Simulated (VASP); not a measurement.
# MgO in VASP: a series of runs, part 2 of 2

VASP 6.6.1. The steps go on from the part before.

### 3 Single point, PBE

This run uses another cell than the first one.

File INCAR:

```
SYSTEM = MgO
PREC = Accurate
ENCUT = 520
EDIFF = 1E-6
ISMEAR = 0
SIGMA = 0.02
LREAL = .FALSE.
LASPH = .TRUE.
NELM = 120
ALGO = Normal
ISIF = 2
LWAVE = .FALSE.
LCHARG = .TRUE.
LDIPOL = .TRUE.
IDIPOL = 3
DIPOL = 0.5 0.5 0.500
GGA = PE
LELF = .TRUE.
LVHAR = .TRUE.
LVACPOTAV = .TRUE.
NBANDS = 11
GGA_COMPAT = .FALSE.
NELMDL = -8
```

File KPOINTS:

```
regular mesh
0
G
  9 9 1
  0 0 0
```

File POSCAR:

```
MgO
1.0
    3.1790000000      0.0000000000      0.0000000000
   -1.5895000000      2.7530947586      0.0000000000
    0.0000000000      0.0000000000     28.0000000000
Mg O
1 1
Direct
    0.3333333333      0.6666666667      0.5051071429
    0.6666666667      0.3333333333      0.4948928571
```

Potentials or basis: VASP PAW PBE potentials, release 64 (Mg, O).

Run with:

```sh
$ cat potpaw_PBE.64/Mg/POTCAR potpaw_PBE.64/O/POTCAR > POTCAR
$ mpirun -np 1 vasp_std > vasp.out
```

OUTCAR:

```text
SYSTEM = MgO
   PREC = Accurate
   ENCUT = 520
   EDIFF = 1E-6
   ISMEAR = 0
   LREAL = .FALSE.
   LASPH = .TRUE.
   NELM = 120
   ISIF = 2
   GGA = PE
   NELMDL = -8

 ion  position               nearest neighbor table
   1  0.333  0.667  0.505-   2 1.86   2 1.86   2 1.86
   2  0.667  0.333  0.495-   1 1.86   1 1.86   1 1.86

  LATTYP: Found a hexagonal cell.
 ALAT       =     3.1790000000
 C/A-ratio  =     8.8078011953

  Lattice vectors:

 A1 = (   3.1790000000,   0.0000000000,   0.0000000000)
 A2 = (  -1.5895000000,   2.7530947586,   0.0000000000)
 A3 = (   0.0000000000,   0.0000000000,  28.0000000000)

Analysis of symmetry for initial positions (statically):
=====================================================================
 Subroutine PRICEL returns:
 Original cell was already a primitive cell.

 Routine SETGRP: Setting up the symmetry group for a
 hexagonal supercell.

 Subroutine GETGRP returns: Found  6 space group operations
 (whereof  6 operations were pure point group operations)
 out of a pool of 24 trial point group operations.

The static configuration has the point symmetry C_3v.

Analysis of symmetry for dynamics (positions and initial velocities):
=====================================================================
 Subroutine PRICEL returns:
 Original cell was already a primitive cell.

 Routine SETGRP: Setting up the symmetry group for a
 hexagonal supercell.

 Subroutine GETGRP returns: Found  6 space group operations
 (whereof  6 operations were pure point group operations)
 out of a pool of 24 trial point group operations.

The dynamic configuration has the point symmetry C_3v.

 Subroutine INISYM returns: Found  6 space group operations
 (whereof  6 operations are pure point group operations),
 and found     1 'primitive' translations

----------------------------------------------------------------------------------------

[... 108 lines left out ...]
   LEPSILON=     F    determine dielectric tensor
   LRPA    =     F    only Hartree local field effects (RPA)
 non-spin polarized calculation
 Gauss-broadening in eV      SIGMA  =   0.02
  energy-cutoff  :      520.00
  volume of cell :      245.06
 maximum number of plane-waves:      6632
 NGX is ok and might be reduce to    24
   NGX = 11   NGY = 11   NGZ =105

 number of electron       7.9999995 magnetization

 dipolmoment           0.000000      0.000000     -0.134618 electrons x Angstroem

 Free energy of the ion-electron system (eV)
  ---------------------------------------------------
  ext. energy  EPLUGINS =         0.00000000
  ---------------------------------------------------
  free energy    TOTEN  =       -10.69771645 eV

  energy without entropy =      -10.69771645  energy(sigma->0) =      -10.69771645

 E-fermi :  -4.9872     XC(G=0):  -1.4073

 val. band max:       -5.0975897418   @ k =   0.3333   0.3333   0.0000
 cond. band min:      -2.3372113443   @ k =   0.0000   0.0000   0.0000
 fundamental gap:      2.7603783974
 Fermi energy:        -4.9871748541

 k-point     1 :       0.0000    0.0000    0.0000
  band No.  band energies     occupation
      1     -20.5178      2.00000
      2      -6.2927      2.00000
      3      -5.2183      2.00000
      4      -5.2183      2.00000
      5      -2.3372      0.00000
      6      -0.6597      0.00000
      7      -0.1528      0.00000
      8       0.6974      0.00000
      9       1.4224      0.00000
     10       2.1600      0.00000
     11       2.2665      0.00000
[... 141 lines left out ...]
 k-point    12 :       0.3333    0.3333    0.0000
  band No.  band energies     occupation
      1     -19.9522      2.00000
      2      -6.7412      2.00000
      3      -6.5493      2.00000
      4      -5.0976      2.00000
      5       2.7114      0.00000
      6       2.9531      0.00000
      7       4.3965      0.00000
      8       5.7975      0.00000
      9       5.8779      0.00000
     10       6.0136      0.00000
     11       6.0189      0.00000

------------------------ aborting loop because EDIFF is reached ----------------------------------------

  FORCE on cell =-STRESS in cart. coord.  units (eV):
  Direction    XX          YY          ZZ          XY          YZ          ZX
  --------------------------------------------------------------------------------------
  -------------------------------------------------------------------------------------
  Total        2.5703695      2.5703695     -0.3568789     -0.0000000     -0.0000000      0.0000000
  in kB       16.8049191     16.8049191     -2.3332522     -0.0000000     -0.0000000      0.0000000
  external PRESSURE =      10.4255287 kB  Pullay stress =       0.0000000 kB

 VOLUME and BASIS-vectors are now :
 -----------------------------------------------------------------------------
  energy-cutoff  :      520.00
  volume of cell :      245.06
      direct lattice vectors                 reciprocal lattice vectors
     3.179000000  0.000000000  0.000000000     0.314564328  0.181613800  0.000000000
    -1.589500000  2.753094759  0.000000000     0.000000000  0.363227599  0.000000000
     0.000000000  0.000000000 28.000000000     0.000000000  0.000000000  0.035714286

 POSITION                                       TOTAL-FORCE (eV/Angst)
 -----------------------------------------------------------------------------------
     -0.00000      1.83540     14.14300        -0.000000      0.000000     -1.192770
      1.58950      0.91770     13.85700         0.000000     -0.000000      1.192770
 -----------------------------------------------------------------------------------
    total drift:                               -0.000000      0.000000     -0.000618

  FREE ENERGIE OF THE ION-ELECTRON SYSTEM (eV)
  ---------------------------------------------------
  free  energy   TOTEN  =       -10.6977164545 eV

  energy  without entropy=      -10.6977164545  energy(sigma->0) =      -10.69771645

 vacuum level on the upper side and lower side of the slab        -0.760         2.024
```

OSZICAR:

```text
N       E                     dE             d eps       ncg     rms          rms(c)
DAV:   1     0.685968388233E+02    0.68597E+02   -0.26205E+03   272   0.473E+02
DAV:   2    -0.255028862544E+01   -0.71147E+02   -0.62610E+02   374   0.105E+02
DAV:   3    -0.141226498615E+02   -0.11572E+02   -0.11558E+02   335   0.592E+01
[... 18 lines left out ...]
DAV:  22    -0.106977067926E+02   -0.59448E-05   -0.36185E-07   334   0.201E-03    0.432E-04
DAV:  23    -0.106977138582E+02   -0.70656E-05   -0.15475E-07   314   0.145E-03    0.339E-04
DAV:  24    -0.106977151213E+02   -0.12631E-05   -0.17322E-08   322   0.601E-04    0.117E-04
DAV:  25    -0.106977163843E+02   -0.12630E-05   -0.26857E-08   319   0.433E-04    0.405E-05
DAV:  26    -0.106977164545E+02   -0.70268E-07   -0.70447E-10   333   0.910E-05
   1 F= -.10697716E+02 E0= -.10697716E+02  d E =-.161549E-16
```

Run time: 68 s. Hardware: 1 thread of Intel Xeon 8481C, shared host; peak memory 0.35 GiB.

Results:

- Free energy: -10.6977 eV
- Largest force: 1.193 eV/Å
- Band gap on the k mesh: 2.76 eV (least direct gap 2.88 eV)

Forces in eV/Å, atoms in the order of the input:
```
Mg   0.000  0.000 -1.193
O    0.000  0.000  1.193
```

Levels at points of the mesh, in eV from the valence-band top:
| k point | band 1 | band 2 | band 3 | band 4 | band 5 | band 6 | band 7 | band 8 | band 9 |
| --- | --- | --- | --- | --- | --- | --- | --- | --- | --- |
| (0.00, 0.00, 0.00) | -15.42 | -1.20 | -0.12 | -0.12 | 2.76 | 4.44 | 4.94 | 5.79 | 6.52 |

### 4 Single point, PBE

This run uses another cell than the first one.

File INCAR:

```
PREC = Accurate
ENCUT = 520
EDIFF = 1E-6
ISMEAR = 0
SIGMA = 0.02
LREAL = False
LASPH = True
NELM = 120
ALGO = Normal
ISIF = 2
LWAVE = False
LCHARG = False
LDIPOL = True
IDIPOL = 3
DIPOL = 0.5 0.5 0.500
GGA = PE
NBANDS = 11
GGA_COMPAT = False
NELMDL = -8
```

File KPOINTS:

```
Automatic mesh
0
Gamma
  9 9 1
```

File POSCAR:

```
MgO
1.0
    3.3490000000      0.0000000000      0.0000000000
   -1.6745000000      2.9003190773      0.0000000000
    0.0000000000      0.0000000000     28.0000000000
Mg O
1 1
Direct
    0.3333333333      0.6666666667      0.5127500000
    0.6666666667      0.3333333333      0.4872500000
```

Run with:

```sh
$ cat potpaw_PBE.64/Mg/POTCAR potpaw_PBE.64/O/POTCAR > POTCAR
$ mpirun -np 1 vasp_std > vasp.out
```

Wall time 3.2 min (1 thread of Intel Xeon 8481C, shared host); peak memory 0.42 GiB.

The run converged. Its results:

| Quantity | Value |
| --- | --- |
| Free energy | -9.6980 eV |
| Largest force | 3.440 eV/Å |
| Band gap on the k mesh | 1.17 eV |

Forces on the atoms (eV/Å):
```
Mg   0.000  0.000 -3.440
O    0.000  0.000  3.440
```

Levels at points of the mesh, in eV from the valence-band top:
| k point | band 1 | band 2 | band 3 | band 4 | band 5 | band 6 | band 7 | band 8 |
| --- | --- | --- | --- | --- | --- | --- | --- | --- |
| (0.00, 0.00, 0.00) | -15.24 | -1.80 | 0.00 | 0.00 | 1.17 | 3.25 | 3.82 | 4.80 |

### 5 Single point, PBE

This run uses another cell than the first one.

File INCAR:

```
SYSTEM = MgO
ALGO = Normal ; DIPOL = 0.5 0.5 0.500
EDIFF = 1E-6 ; ENCUT = 520
GGA = PE ; GGA_COMPAT = .False.
IDIPOL = 3 ; ISIF = 2
ISMEAR = 0 ; LASPH = .True.
LCHARG = .True. ; LDIPOL = .True.
LELF = .True. ; LREAL = .False.
LVACPOTAV = .True. ; LVHAR = .True.
LWAVE = .False. ; NBANDS = 11
NELM = 120 ; NELMDL = -8
PREC = Accurate ; SIGMA = 0.02
```

File KPOINTS:

```
k-points
0
Gamma
  9 9 1
  0 0 0
```

File POSCAR:

```
MgO
1.0
    3.2640000000      0.0000000000      0.0000000000
   -1.6320000000      2.8267069180      0.0000000000
    0.0000000000      0.0000000000     28.0000000000
Mg O
1 1
Direct
    0.3333333333      0.6666666667      0.5153035714
    0.6666666667      0.3333333333      0.4846964286
```

Run with:

```sh
$ cat potpaw_PBE.64/Mg/POTCAR potpaw_PBE.64/O/POTCAR > POTCAR
$ mpirun -np 1 vasp_std > vasp.out
```

Wall time 1.9 min (1 thread of Intel Xeon (Emerald Rapids), shared host); peak memory 0.34 GiB.

Results (log left out):

```
Free energy            : -9.2427 eV
Largest force          : 3.964 eV/Å
Band gap on the k mesh : 0.55 eV
```

Forces in eV/Å, atoms in the order of the input:
```
Mg   0.000  0.000 -3.964
O    0.000  0.000  3.964
```

Levels at points of the mesh, in eV from the valence-band top:
| k point | band 2 | band 3 | band 4 | band 5 | band 6 | band 7 |
| --- | --- | --- | --- | --- | --- | --- |
| (0.00, 0.00, 0.00) | -2.45 | 0.00 | 0.00 | 0.55 | 2.78 | 3.38 |

Caveat: semilocal functionals underestimate gaps, and a narrow one can read as zero.

### 6 Single point, PBE

This run uses another cell than the first one.

File INCAR:

```
SYSTEM = MgO
PREC = Accurate ; ENCUT = 520
EDIFF = 1E-6 ; ISMEAR = 0
SIGMA = 0.02 ; LREAL = .False.
LASPH = .True. ; NELM = 120
ALGO = Normal ; ISIF = 2
LWAVE = .False. ; LCHARG = .True.
LDIPOL = .True. ; IDIPOL = 3
DIPOL = 0.5 0.5 0.500 ; GGA = PE
LELF = .True. ; LVHAR = .True.
LVACPOTAV = .True. ; NBANDS = 11
GGA_COMPAT = .False. ; NELMDL = -8
```

File KPOINTS:

```
regular mesh
0
Gamma
  9 9 1
  0 0 0
```

File POSCAR:

```
MgO
1.0
    3.4340000000      0.0000000000      0.0000000000
   -1.7170000000      2.9739312366      0.0000000000
    0.0000000000      0.0000000000     28.0000000000
Mg O
1 1
Direct
    0.3333333333      0.6666666667      0.5076607143
    0.6666666667      0.3333333333      0.4923392857
```

Potentials or basis: VASP PAW PBE potentials, release 64 (Mg, O).

Run with:

```sh
$ cat potpaw_PBE.64/Mg/POTCAR potpaw_PBE.64/O/POTCAR > POTCAR
$ mpirun -np 1 vasp_std > vasp.out
```

Wall time 1.9 min (1 thread of Intel Xeon 8481C, shared host); peak memory 0.43 GiB.

It converged, with:

* Free energy: -10.3892 eV
* Largest force: 2.210 eV/Å
* Band gap on the k mesh: 2.12 eV (least direct gap 2.28 eV)

Forces on the atoms (eV/Å):
```
Mg   0.000  0.000 -2.210
O    0.000  0.000  2.210
```

Levels at points of the mesh, in eV from the valence-band top:
| k point | band 1 | band 2 | band 3 | band 4 | band 5 | band 6 | band 7 | band 8 | band 9 |
| --- | --- | --- | --- | --- | --- | --- | --- | --- | --- |
| (0.00, 0.00, 0.00) | -15.10 | -1.07 | -0.17 | -0.17 | 2.12 | 3.99 | 4.47 | 5.38 | 6.28 |

### 7 The runs side by side

| cell | gap on the mesh (eV) | largest force (eV/Å) |
| --- | --- | --- |
| a = 3.306, b = 3.306, c = 28.000 Å, angles 90.0, 90.0, 120.0°, 2 atoms, atomic positions A | 0.61 | 3.99 |
| a = 3.179, b = 3.179, c = 28.000 Å, angles 90.0, 90.0, 120.0°, 2 atoms, atomic positions B | 2.76 | 1.19 |
| a = 3.349, b = 3.349, c = 28.000 Å, angles 90.0, 90.0, 120.0°, 2 atoms, atomic positions C | 1.17 | 3.44 |
| a = 3.264, b = 3.264, c = 28.000 Å, angles 90.0, 90.0, 120.0°, 2 atoms, atomic positions A | 0.55 | 3.96 |
| a = 3.434, b = 3.434, c = 28.000 Å, angles 90.0, 90.0, 120.0°, 2 atoms, atomic positions D | 2.12 | 2.21 |

Alike in all rows: task single point; level PBE; potentials or basis VASP PAW PBE potentials, release 64 (Mg, O); no spin polarisation; k mesh 9 × 9 × 1; cutoff (eV) 520; smearing gaussian 0.02 eV.

Caveats: semilocal functionals underestimate gaps, and a narrow one can read as zero (at least some runs).

Absolute energies hang on the potentials; compare differences alone.
